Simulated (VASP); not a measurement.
# InGa3N4 (Pm-3m) in VASP: notebook

InGa3N4 is run at these levels: PBE; tasks: single point, relaxation of cell and atoms.

All numbers are computed with VASP 6.6.1; they aren't measurements. Logs are shortened: lines on timing, memory, paths and dates and some standing lists are left out, and cuts for length are marked.

### 1 The cell of the first run

The structure is cubic, space group Pm-3m (No. 221). The conventional cell has a = 4.409 Å, b = 4.409 Å, c = 4.409 Å, α = 90.00°, β = 90.00°, γ = 90.00°. Within 2.9 Å of In (site symmetry m-3m) lie 6 N at 2.20 Å. Within 2.9 Å of Ga (site symmetry 4/mmm) lie 6 N at 2.20 Å. N (site symmetry 4/mmm) has 2 In at 2.20 Å and 4 Ga at 2.20 Å within 2.9 Å. Within 2.9 Å of N (site symmetry m-3m) lie 6 Ga at 2.20 Å.

### 2 Single point, PBE

The input, INCAR:

```
ALGO = Normal
EDIFF = 1E-7
ENCUT = 520
GGA = PE
ISIF = 2
ISMEAR = 0
LASPH = True
LCHARG = True
LELF = True
LREAL = False
LVHAR = True
LWAVE = False
NBANDS = 46
NELM = 100
PREC = Accurate
SIGMA = 0.1
```

The input, KPOINTS:

```
k-points
0
Gamma
  8 8 8
```

The input, POSCAR:

```
InGa3N4
1.0
    4.4094640794      0.0000000000      0.0000000000
    0.0000000000      4.4094640794      0.0000000000
    0.0000000000      0.0000000000      4.4094640794
In Ga N
1 3 4
Direct
    0.5000000000      0.5000000000      0.5000000000
    0.0000000000      0.5000000000      0.0000000000
    0.0000000000      0.0000000000      0.5000000000
    0.5000000000      0.0000000000      0.0000000000
    0.5000000000      0.0000000000      0.5000000000
    0.0000000000      0.0000000000      0.0000000000
    0.5000000000      0.5000000000      0.0000000000
    0.0000000000      0.5000000000      0.5000000000
```

Potentials or basis: VASP PAW PBE potentials, release 64 (In_d, Ga_d, N).

Run with:

```sh
> cat potpaw_PBE.64/In_d/POTCAR potpaw_PBE.64/Ga_d/POTCAR potpaw_PBE.64/N/POTCAR > POTCAR
> mpirun -np 1 vasp_std > vasp.out
```

OUTCAR:

```text
EDIFF = 1E-7
   ENCUT = 520
   GGA = PE
   ISIF = 2
   ISMEAR = 0
   LASPH = True
   LREAL = False
   NELM = 100
   PREC = Accurate

 ion  position               nearest neighbor table
   1  0.500  0.500  0.500-   5 2.20   7 2.20   8 2.20   7 2.20   5 2.20   8 2.20   2 3.12   4 3.12
                             2 3.12   3 3.12   4 3.12   3 3.12   4 3.12   2 3.12   3 3.12   4 3.12
   2  0.000  0.500  0.000-   6 2.20   7 2.20   8 2.20   8 2.20   6 2.20   7 2.20   1 3.12   1 3.12
                             1 3.12   1 3.12
   3  0.000  0.000  0.500-   5 2.20   6 2.20   8 2.20   6 2.20   8 2.20   5 2.20   1 3.12   1 3.12
                             1 3.12   1 3.12
   4  0.500  0.000  0.000-   5 2.20   6 2.20   7 2.20   5 2.20   7 2.20   6 2.20   1 3.12   1 3.12
                             1 3.12   1 3.12
   5  0.500  0.000  0.500-   1 2.20   3 2.20   4 2.20   4 2.20   1 2.20   3 2.20
   6  0.000  0.000  0.000-   2 2.20   3 2.20   4 2.20   3 2.20   2 2.20   4 2.20
   7  0.500  0.500  0.000-   1 2.20   2 2.20   4 2.20   1 2.20   4 2.20   2 2.20
   8  0.000  0.500  0.500-   1 2.20   2 2.20   3 2.20   2 2.20   3 2.20   1 2.20

  LATTYP: Found a simple cubic cell.
 ALAT       =     4.4094640794

  Lattice vectors:

 A1 = (   4.4094640794,   0.0000000000,   0.0000000000)
 A2 = (   0.0000000000,   4.4094640794,   0.0000000000)
 A3 = (   0.0000000000,   0.0000000000,   4.4094640794)

Analysis of symmetry for initial positions (statically):
=====================================================================
 Subroutine PRICEL returns:
 Original cell was already a primitive cell.

 Routine SETGRP: Setting up the symmetry group for a
 simple cubic supercell.

 Subroutine GETGRP returns: Found 48 space group operations
 (whereof 48 operations were pure point group operations)
 out of a pool of 48 trial point group operations.

The static configuration has the point symmetry O_h .

Analysis of symmetry for dynamics (positions and initial velocities):
=====================================================================
 Subroutine PRICEL returns:
 Original cell was already a primitive cell.

 Routine SETGRP: Setting up the symmetry group for a
 simple cubic supercell.

 Subroutine GETGRP returns: Found 48 space group operations
 (whereof 48 operations were pure point group operations)
 out of a pool of 48 trial point group operations.

The dynamic configuration has the point symmetry O_h .

 Subroutine INISYM returns: Found 48 space group operations
 (whereof 48 operations are pure point group operations),
 and found     1 'primitive' translations

----------------------------------------------------------------------------------------

                                     Primitive cell

  volume of cell :      85.7349

  direct lattice vectors                    reciprocal lattice vectors
     4.409464079  0.000000000  0.000000000     0.226784929  0.000000000  0.000000000
     0.000000000  4.409464079  0.000000000     0.000000000  0.226784929  0.000000000
     0.000000000  0.000000000  4.409464079     0.000000000  0.000000000  0.226784929

  length of vectors
     4.409464079  4.409464079  4.409464079     0.226784929  0.226784929  0.226784929

  position of ions in fractional coordinates (direct lattice)
     0.500000000  0.500000000  0.500000000
     0.000000000  0.500000000  0.000000000
     0.000000000  0.000000000  0.500000000
     0.500000000  0.000000000  0.000000000
     0.500000000  0.000000000  0.500000000
     0.000000000  0.000000000  0.000000000
     0.500000000  0.500000000  0.000000000
     0.000000000  0.500000000  0.500000000

  ion indices of the primitive-cell ions
   primitive index   ion index
                 1           1
                 2           2
                 3           3
                 4           4
                 5           5
                 6           6
                 7           7
                 8           8

----------------------------------------------------------------------------------------

 KPOINTS: k-points

Automatic generation of k-mesh.
 Grid dimensions read from file:
 generate k-points for:    8    8    8

 Generating k-lattice:

  Cartesian coordinates                     Fractional coordinates (reciprocal lattice)
     0.028348116  0.000000000  0.000000000     0.125000000  0.000000000  0.000000000
     0.000000000  0.028348116  0.000000000     0.000000000  0.125000000  0.000000000
     0.000000000  0.000000000  0.028348116     0.000000000  0.000000000  0.125000000

  Length of vectors
     0.028348116  0.028348116  0.028348116

  Shift w.r.t. Gamma in fractional coordinates (k-lattice)
     0.000000000  0.000000000  0.000000000

 Subroutine IBZKPT returns following result:
 ===========================================

 Found     35 irreducible k-points:

 Following reciprocal coordinates:
            Coordinates               Weight
  0.000000  0.000000  0.000000      1.000000
  0.125000  0.000000  0.000000      6.000000
  0.250000  0.000000  0.000000      6.000000
  0.375000  0.000000  0.000000      6.000000
  0.500000  0.000000  0.000000      3.000000
  0.125000  0.125000  0.000000     12.000000
[... 16 lines left out ...]
  0.375000  0.375000  0.125000     24.000000
  0.500000  0.375000  0.125000     24.000000
 [... further k-points ...]
   k-points           NKPTS =     35   k-points in BZ     NKDIM =     35   number of bands    NBANDS=     46
   number of dos      NEDOS =    301   number of ions     NIONS =      8
   total plane-waves  NPLWV =  46656
   dimension x,y,z NGX =    36 NGY =   36 NGZ =   36
   dimension x,y,z NGXF=    72 NGYF=   72 NGZF=   72
   ions per type =               1   3   4
   NGX,Y,Z   is equivalent  to a cutoff of  13.57, 13.57, 13.57 a.u.
   NGXF,Y,Z  is equivalent  to a cutoff of  27.15, 27.15, 27.15 a.u.
 SYSTEM =  unknown system
   PREC   = accura    normal or accurate (medium, high low for compatibility)
   ISTART =      0    job   : 0-new  1-cont  2-samecut
   ICHARG =      2    charge: 1-file 2-atom 10-const
   ISPIN  =      1    spin polarized calculation?
   LNONCOLLINEAR =      F non collinear calculations
   LSORBIT =      F    spin-orbit coupling
   LASPH  =      T    aspherical Exc in radial PAW
   ENCUT  =  520.0 eV  38.22 Ry    6.18 a.u.   8.20  8.20  8.20*2*pi/ulx,y,z
   NELM   =    100;   NELMIN=  2; NELMDL= -5     # of ELM steps
   EDIFF  = 0.1E-06   stopping-criterion for ELM
   LREAL  =      F    real-space projection
   EDIFFG = 0.1E-05   stopping-criterion for IOM
   NSW    =      0    number of steps for IOM
   IBRION =     -1    ionic relax: 0-MD 1-quasi-New 2-CG
   NFREE  =      0    steps in history (QN), initial steepest desc. (CG)
   ISIF   =      2    stress and relaxation
   ISYM   =      2    0-nonsym 1-usesym 2-fastsym
   POTIM  = 0.5000    time-step for ionic-motion
   TEBEG  =    0.0;   TEEND  =   0.0 temperature during run
   PSTRESS=    0.0 pullay stress
   NELECT =      72.0000    total number of electrons
   NUPDOWN=      -1.0000    fix difference up-down
   EMIN   =  10.00;   EMAX   =-10.00  energy-range for DOS
   EFERMI =   0.00;   METHOD = LEGACY
   ISMEAR =     0;   SIGMA  =   0.10  broadening in eV -4-tet -1-fermi 0-gaus
   EFERMI_NEDOS =   21; number of points for ismear=-14 and -15
   IALGO  =     38    algorithm
   IMIX   =      4    mixing-type and parameters
     AMIX     =   0.40;   BMIX     =  1.00
     AMIX_MAG =   1.60;   BMIX_MAG =  1.00
  volume/ion in A,a.u.               =      10.72        72.32
  Fermi-wavevector in a.u.,A,eV,Ry     =   1.544542  2.918762 32.458214  2.385611
  Thomas-Fermi vector in A             =   2.650048
   LORBIT       =      0    0 simple, 1 ext, 2 COOP (PROOUT), +10 PAW based schemes
   GGA     = PE    functional components
   LHFCALC =     F    Hartree Fock is set to
   AEXX    =    0.0000 exact exchange contribution
   IVDW    =     0    specifies the selected vdW correction
   LEPSILON=     F    determine dielectric tensor
   LRPA    =     F    only Hartree local field effects (RPA)
 non-spin polarized calculation
 Gauss-broadening in eV      SIGMA  =   0.10
  energy-cutoff  :      520.00
  volume of cell :       85.73
 maximum number of plane-waves:      2332
 NGX is ok and might be reduce to    36
   NGX = 17   NGY = 17   NGZ = 17

 number of electron      71.9999942 magnetization

 Free energy of the ion-electron system (eV)
  ---------------------------------------------------
  ext. energy  EPLUGINS =         0.00000000
  ---------------------------------------------------
  free energy    TOTEN  =       -43.14034558 eV

  energy without entropy =      -43.13771738  energy(sigma->0) =      -43.13903148

 E-fermi :   8.1148     XC(G=0): -12.5282

 val. band max:        8.0824852151   @ k =   0.1250   0.0000   0.0000
 cond. band min:       8.1253999857   @ k =   0.5000   0.5000   0.2500
 fundamental gap:      0.0429147706
 Fermi energy:         8.1148250736

 k-point     1 :       0.0000    0.0000    0.0000
  band No.  band energies     occupation
      1      -8.6011      2.00000
      2      -7.8758      2.00000
      3      -7.8758      2.00000
      4      -7.6307      2.00000
      5      -6.5340      2.00000
      6      -6.5340      2.00000
[... 38 lines left out ...]
     45      18.3043      0.00000
     46      18.3043      0.00000

 k-point     2 :       0.1250    0.0000    0.0000
  band No.  band energies     occupation
      1      -8.5124      2.00000
      2      -7.8407      2.00000
      3      -7.8355      2.00000
      4      -7.6018      2.00000
      5      -6.5299      2.00000
      6      -6.5251      2.00000
[... 38 lines left out ...]
     45      18.2235      0.00000
     46      18.2235      0.00000

 k-point     3 :       0.2500    0.0000    0.0000
  band No.  band energies     occupation
      1      -8.2670      2.00000
      2      -7.7492      2.00000
      3      -7.7363      2.00000
      4      -7.5239      2.00000
      5      -6.5187      2.00000
      6      -6.4992      2.00000
[... 38 lines left out ...]
     45      17.9880      0.00000
     46      17.9893      0.00000

 k-point     4 :       0.3750    0.0000    0.0000
  band No.  band energies     occupation
      1      -7.9496      2.00000
      2      -7.6459      2.00000
      3      -7.6423      2.00000
      4      -7.4298      2.00000
      5      -6.5051      2.00000
      6      -6.4600      2.00000
[... 920 lines left out ...]
     45      16.8986      0.00000
     46      17.1586      0.00000

 k-point    23 :       0.3750    0.3750    0.1250
  band No.  band energies     occupation
      1      -7.3110      2.00000
      2      -7.2202      2.00000
      3      -7.2138      2.00000
      4      -7.1411      2.00000
      5      -6.4782      2.00000
      6      -6.4749      2.00000
[... 38 lines left out ...]
     45      16.9063      0.00000
     46      17.0058      0.00000

 k-point    24 :       0.5000    0.3750    0.1250
  band No.  band energies     occupation
      1      -7.2213      2.00000
      2      -7.1320      2.00000
      3      -7.1172      2.00000
      4      -7.0684      2.00000
      5      -6.4804      2.00000
      6      -6.4749      2.00000
[... 38 lines left out ...]
     45      16.8693      0.00000
     46      17.0403      0.00000

 [... further k-points ...]
[... 5 lines left out ...]
  --------------------------------------------------------------------------------------
  -------------------------------------------------------------------------------------
  Total        0.2678683      0.2678683      0.2678683     -0.0000000     -0.0000000      0.0000000
  in kB        5.0058120      5.0058120      5.0058120     -0.0000000     -0.0000000      0.0000000
  external PRESSURE =       5.0058120 kB  Pullay stress =       0.0000000 kB

 VOLUME and BASIS-vectors are now :
 -----------------------------------------------------------------------------
  energy-cutoff  :      520.00
  volume of cell :       85.73
      direct lattice vectors                 reciprocal lattice vectors
     4.409464079  0.000000000  0.000000000     0.226784929  0.000000000  0.000000000
     0.000000000  4.409464079  0.000000000     0.000000000  0.226784929  0.000000000
     0.000000000  0.000000000  4.409464079     0.000000000  0.000000000  0.226784929

 POSITION                                       TOTAL-FORCE (eV/Angst)
 -----------------------------------------------------------------------------------
      2.20473      2.20473      2.20473         0.000000      0.000000      0.000000
      0.00000      2.20473      0.00000         0.000000      0.000000      0.000000
      0.00000      0.00000      2.20473         0.000000      0.000000      0.000000
      2.20473      0.00000      0.00000         0.000000      0.000000      0.000000
      2.20473      0.00000      2.20473         0.000000      0.000000      0.000000
      0.00000      0.00000      0.00000         0.000000      0.000000      0.000000
      2.20473      2.20473      0.00000         0.000000      0.000000      0.000000
      0.00000      2.20473      2.20473         0.000000      0.000000      0.000000
 -----------------------------------------------------------------------------------
    total drift:                                0.000000      0.000000     -0.000000

  FREE ENERGIE OF THE ION-ELECTRON SYSTEM (eV)
  ---------------------------------------------------
  free  energy   TOTEN  =       -43.1403455811 eV

  energy  without entropy=      -43.1377173845  energy(sigma->0) =      -43.13903148
```

Wall time 80 s (1 thread of AMD EPYC 9R45 (Zen 5), shared host); peak memory 0.24 GiB.

Results:

- Free energy: -43.1403 eV
- Pressure: 0.5 GPa
- Band gap on the k mesh: zero (band 36 reaches 8.21 eV, above the bottom of band 37 at 7.39 eV)

Caveat: spin-orbit coupling is left out, which moves the levels of the heavy elements.

### 3 Relaxation of cell and atoms, PBE

This run uses another cell than the first one, of 10.75 Å³/atom, 1.003 times its volume.

The input, INCAR:

```
SYSTEM = InGa3N4
PREC = Accurate ; ENCUT = 600
EDIFF = 1E-7 ; ISMEAR = 0
SIGMA = 0.1 ; LREAL = .FALSE.
LASPH = .TRUE. ; NELM = 100
ALGO = Normal ; ISIF = 3
LWAVE = .FALSE. ; LCHARG = .FALSE.
GGA = PE ; IBRION = 2
NSW = 100 ; EDIFFG = -0.01
```

The input, KPOINTS:

```
Automatic mesh
0
G
  8 8 8
  0 0 0
```

POSCAR, as its differences from that of step 2:

```diff
@@ -2,5 +2,5 @@
 1.0
-    4.4094640794      0.0000000000      0.0000000000
-    0.0000000000      4.4094640794      0.0000000000
-    0.0000000000      0.0000000000      4.4094640794
+    4.4135859826      0.0000000000      0.0000000000
+    0.0000000000      4.4135859826      0.0000000000
+    0.0000000000      0.0000000000      4.4135859826
 In Ga N
```

Potentials or basis: VASP PAW PBE potentials, release 64 (In_d, Ga_d, N).

Run with:

```sh
> cat potpaw_PBE.64/In_d/POTCAR potpaw_PBE.64/Ga_d/POTCAR potpaw_PBE.64/N/POTCAR > POTCAR
> mpirun -np 1 vasp_std > vasp.out
```

Run time: 90 s. Hardware: 1 thread of AMD EPYC 9R45 (Zen 5), shared host; peak memory 0.26 GiB.

Results (log left out):

```yaml
Free_energy: -43.1473 eV
Pressure_after_relaxing: -0.1 GPa
Band_gap_on_the_k_mesh: zero (band 36 reaches 8.17 eV, above the bottom of band 37 at 7.34 eV)
```

Final structure:
```
In Ga N
1.0
     4.41359    0.00000    0.00000
     0.00000    4.41359    0.00000
     0.00000    0.00000    4.41359
In Ga N
1 3 4
Direct
  0.50000 0.50000 0.50000
  0.00000 0.50000 0.00000
  0.00000 0.00000 0.50000
  0.50000 0.00000 0.00000
  0.50000 0.00000 0.50000
  0.00000 0.00000 0.00000
  0.50000 0.50000 0.00000
  0.00000 0.50000 0.50000
```

Levels at points of the mesh, in eV from the Fermi level:
| k point | band 34 | band 35 | band 36 | band 37 | band 38 | band 39 |
| --- | --- | --- | --- | --- | --- | --- |
| (0.00, 0.00, 0.00) | -0.96 | -0.96 | -0.96 | -0.73 | -0.73 | 0.04 |
| (0.50, 0.00, 0.00) | -2.07 | -1.99 | -1.99 | 3.15 | 3.28 | 3.63 |
| (0.50, 0.50, 0.00) | -0.85 | -0.85 | -0.06 | 5.06 | 5.18 | 5.18 |
| (0.50, 0.50, 0.50) | -0.61 | 0.09 | 0.09 | 3.51 | 3.64 | 3.64 |

Caveat: the relaxation stopped at its first step, so nothing moved; spin-orbit coupling is left out, which moves the levels of the heavy elements.

### 4 Single point, PBE, collinear spin, ferromagnetic start

This run uses another cell than the first one, of 10.75 Å³/atom, 1.003 times its volume.

The input, INCAR:

```
ALGO = Normal
EDIFF = 1E-7
ENCUT = 520
GGA = PE
ISIF = 2
ISMEAR = 0
ISPIN = 2
LASPH = T
LCHARG = F
LORBIT = 11
LREAL = F
LWAVE = F
MAGMOM = 0 0 0 0 1 1 1 1
NBANDS = 50
NELM = 150
PREC = Accurate
SIGMA = 0.1
```

The input, KPOINTS:

```
k-points
0
Gamma
  4 4 4
```

POSCAR is that of step 3.

Run with:

```sh
> cat potpaw_PBE.64/In_d/POTCAR potpaw_PBE.64/Ga_d/POTCAR potpaw_PBE.64/N/POTCAR > POTCAR
> mpirun -np 1 vasp_std > vasp.out
```

Run time: 55 s. Hardware: 1 thread of AMD EPYC 9R45 (Zen 5), shared host; peak memory 0.24 GiB.

It converged, with:

| Item | Value |
| --- | --- |
| Free energy | -43.1648 eV |
| Pressure | 0.1 GPa |
| Band gap on the k mesh | zero (filled and empty bands overlap) |
| Net moment | 0.00 μB per cell |
| Valence electrons inside the program's atomic spheres | In 11.60; Ga 11.48; N 3.68, 3.64 |

Levels at points of the mesh, in eV from the Fermi level:
Spin up:
| k point | band 34 | band 35 | band 36 | band 37 | band 38 | band 39 |
| --- | --- | --- | --- | --- | --- | --- |
| (0.00, 0.00, 0.00) | -1.01 | -1.01 | -1.01 | -0.77 | -0.77 | 0.00 |
| (0.50, 0.00, 0.00) | -2.13 | -2.04 | -2.04 | 3.10 | 3.25 | 3.58 |
| (0.50, 0.50, 0.00) | -0.89 | -0.89 | -0.14 | 5.02 | 5.13 | 5.13 |
| (0.50, 0.50, 0.50) | -0.65 | 0.02 | 0.02 | 3.47 | 3.59 | 3.59 |
Spin down:
```csv
k point,band 32,band 33,band 34,band 35,band 36,band 37,band 38,band 39,band 40,band 41
"(0.00, 0.00, 0.00)",-3.09,-3.09,-1.01,-1.01,-1.01,-0.77,-0.77,0.00,1.71,7.41
"(0.50, 0.00, 0.00)",-3.62,-2.13,-2.13,-2.04,-2.04,3.10,3.25,3.58,5.36,7.46
"(0.50, 0.50, 0.00)",-3.71,-0.93,-0.89,-0.89,-0.14,5.02,5.13,5.13,5.44,5.80
"(0.50, 0.50, 0.50)",-0.65,-0.65,-0.65,0.02,0.02,3.47,3.59,3.59,3.59,7.26
```

Caveat: spin-orbit coupling is left out, which moves the levels of the heavy elements.

### 5 Overview

| task | spin | cell | k mesh | cutoff (eV) | gap on the mesh (eV) | pressure (GPa) |
| --- | --- | --- | --- | --- | --- | --- |
| single point | off | a = 4.409 Å, 8 atoms | 8 × 8 × 8 | 520 | none | 0.5 |
| relaxation of cell and atoms | off | relaxed from a = 4.414 Å, 8 atoms | 8 × 8 × 8 | 600 | none | -0.1 |
| single point | collinear, ferromagnetic start | a = 4.414 Å, 8 atoms | 4 × 4 × 4 | 520 | none | 0.1 |

Alike in all rows: level PBE; potentials or basis VASP PAW PBE potentials, release 64 (In_d, Ga_d, N); smearing gaussian 0.1 eV.

Caveats: spin-orbit coupling is left out, which moves the levels of the heavy elements; the relaxation stopped at its first step, so nothing moved (some runs).

Absolute energies hang on the potentials; compare differences alone.
